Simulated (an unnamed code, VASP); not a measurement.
## One calculation of ZnO, two programs

Contents of POSCAR:

```
ZnO
1.0
   -0.0529175058      2.1337703963      2.1337703963
    2.1337703963     -0.0529175058      2.1337703963
    2.0808528905      2.0808528905      0.0000000000
Zn O
1 1
Direct
    0.0000000000      0.0000000000      0.0000000000
    0.5000000000      0.5000000000      0.5000000000
```

INCAR.step1

```
SYSTEM = ZnO
PREC     = Accurate       ! precision mode
ENCUT    = 1480           ! plane-wave cutoff, eV
ISMEAR   = 0              ! smearing method
SIGMA    = 0.01           ! smearing width, eV
LREAL    = .FALSE.        ! projectors in reciprocal space
LASPH    = .TRUE.         ! aspherical terms in the spheres
NELM     = 120            ! most SCF steps
NBANDS   = 16             ! bands
GGA      = PE             ! functional
ALGO     = Normal         ! electronic algorithm
EDIFF    = 1E-5           ! SCF threshold, eV
LWAVE    = .TRUE.         ! write WAVECAR
LCHARG   = .FALSE.        ! write CHGCAR
GGA_COMPAT= .FALSE.
```

Contents of INCAR.step2:

```
SYSTEM = ZnO
PREC     = Accurate       ! precision mode
ENCUT    = 1480           ! plane-wave cutoff, eV
EDIFF    = 1E-6           ! SCF threshold, eV
ISMEAR   = 0              ! smearing method
SIGMA    = 0.01           ! smearing width, eV
LREAL    = .FALSE.        ! projectors in reciprocal space
LASPH    = .TRUE.         ! aspherical terms in the spheres
NELM     = 120            ! most SCF steps
ALGO     = Normal         ! electronic algorithm
ISIF     = 2              ! what is computed and relaxed
LWAVE    = .FALSE.        ! write WAVECAR
LCHARG   = .FALSE.        ! write CHGCAR
METAGGA  = R2SCAN         ! meta-GGA
LMIXTAU  = .TRUE.       
NBANDS   = 16             ! bands
ISTART   = 1            
GGA_COMPAT= .FALSE.
```

File KPOINTS:

```
regular mesh
0
G
  10 10 10
  0 0 0
```

Input for the unnamed code:

```yaml
crystal:
  lattice:
    - [-0.0529175058, 2.1337703963, 2.1337703963]
    - [2.1337703963, -0.0529175058, 2.1337703963]
    - [2.0808528905, 2.0808528905, 0.0]
  atoms:
    - { symbol: Zn, position: [0.0, 0.0, 0.0] }
    - { symbol: O, position: [0.5, 0.5, 0.5] }
kpoints:
  mp_grid: { grid: [10, 10, 10] }
  band_path:
    path:
      - [0.0, 0.0, 0.0]
      - [0.5, 0.0, 0.5]
      - [0.625, 0.25, 0.625]
      - [0.375, 0.375, 0.75]
      - [0.5, 0.5, 0.5]
      - [0.5, 0.25, 0.75]
      - [0.0, 0.5, 0.0]
    npoints: 1
hamiltonian:
  xc: r2scan
scf:
  occupations: { method: fixed }
  n_extra_bands: 4
output:
  forces: true
  stress: true
  eigenvalues: true
```

Change from the starting cell: shear_xy strain -5.0%.

Alike in both runs: task single point; functional r2SCAN; k mesh 10 × 10 × 10; no spin polarisation.

|  | VASP | unnamed code |
| --- | --- | --- |
| version | VASP 6.6.1 | unnamed code |
| potentials or method | VASP PAW PBE potentials, release 64 (Zn, O_h) | plane waves, PAW |
| plane-wave cutoff (eV) | 1480 | 500 |
| occupations | gaussian, width 0.01 eV | fixed |
| valence electrons in the cell | 18 | 18 |

VASP gave:

- gap on the k mesh at the Fermi level (eV): 1.50
- pressure (GPa): 1.3
- traceless stress, the component that is largest in VASP (GPa): 4.68

Which values does the unnamed code return?

gap on the k mesh at the Fermi level (eV): 1.52; pressure (GPa): 0.0; traceless stress, the component that is largest in VASP (GPa): 4.75.

VASP's potentials were made for PBE, not for r2SCAN.

Run times:

- unnamed code: 3.4 s of wall time on 4 threads of an Arm Neoverse N1, started by `dft run input.yaml --threads 4 --pin off --max-ram 3686MiB --backend cpu --events-out ev --progress --plain --runs-dir out`.

Each time is that of a single run on a host shared with other jobs, which can slow it. A run may also have computed things that aren't shown. The unnamed code was a development build. These times show the scale of the cost.
